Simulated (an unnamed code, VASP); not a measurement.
Ag2ClF: VASP beside the unnamed code

INCAR

```
  PREC = Accurate
  ENCUT = 520
  EDIFF = 1E-6
  ISMEAR = -1
  SIGMA = 0.02
  LREAL = F
  LASPH = T
  NELM = 100
  ALGO = Normal
  ISIF = 2
  LWAVE = F
  LCHARG = T
  GGA = PE
  LELF = T
  LVHAR = T
  NBANDS = 26
```

The input KPOINTS:

```
regular mesh
0
Gamma
  6 6 6
```

The input POSCAR:

```
Ag2ClF
1.0
    1.9533889000      1.1277896072      5.7629012140
   -1.9533889000      1.1277896072      5.7629012140
    0.0000000000     -2.2555792145      5.7629012140
F Cl Ag
1 1 2
Direct
    1.0000000000      0.0000000000      0.0000000000
    0.5000000000      0.5000000000      0.5000000000
    0.2619753844      0.2619753844      0.2619753844
    0.7380246156      0.7380246156      0.7380246156
```

Input for the unnamed code:

```yaml
crystal:
  lattice:
    - [1.9533889, 1.1277896072, 5.762901214]
    - [-1.9533889, 1.1277896072, 5.762901214]
    - [0.0, -2.2555792145, 5.762901214]
  atoms:
    - { symbol: F, position: [1.0, 0.0, 0.0] }
    - { symbol: Cl, position: [0.5, 0.5, 0.5] }
    - { symbol: Ag, position: [0.2619753844, 0.2619753844, 0.2619753844] }
    - { symbol: Ag, position: [0.7380246156, 0.7380246156, 0.7380246156] }
kpoints:
  mp_grid: { grid: [6, 6, 6] }
hamiltonian:
  xc: pbe
scf:
  occupations: { method: fermi_dirac, width: 0.02 }
  n_extra_bands: 5
output:
  forces: true
  stress: true
  eigenvalues: true
```

Alike in both runs: task single point; functional PBE; k mesh 6 × 6 × 6; occupations fermi-dirac, width 0.02 eV; no spin polarisation.

|  | VASP | unnamed code |
| --- | --- | --- |
| version | VASP 6.6.1 | unnamed code |
| potentials or method | VASP PAW PBE potentials, release 64 (F, Cl, Ag) | plane waves, PAW |
| plane-wave cutoff (eV) | 520 | 420 |
| valence electrons in the cell | 36 | 52 |

The unnamed code gave:

```
pressure (GPa)                                                : -1.4
traceless stress, the component that is largest in VASP (GPa) : 0.13
rms of the force components (eV/Å)                            : 0.005
```

Question: Which values does VASP return?

Answer: Pressure (GPa): -1.6; traceless stress, the component that is largest in VASP (GPa): 0.14; rms of the force components (eV/Å): 0.005.

Atom by atom the forces differ by 0.000 eV/Å (rms over components). VASP's potentials hold 36 valence electrons a cell and the unnamed code's 52, so a difference there can come from the potentials and not from the codes.

Time and hardware:

- unnamed code: 1.6 s of wall time on 2 threads of an Arm Neoverse V2, started by `dft run input.yaml --threads 2 --pin off --max-ram 2764MiB --backend cpu --events-out ev --progress --plain --runs-dir out`.

Each time is that of a single run on a host shared with other jobs, which can slow it. A run may also have computed things that aren't shown. The unnamed code was a development build. These times show the scale of the cost.
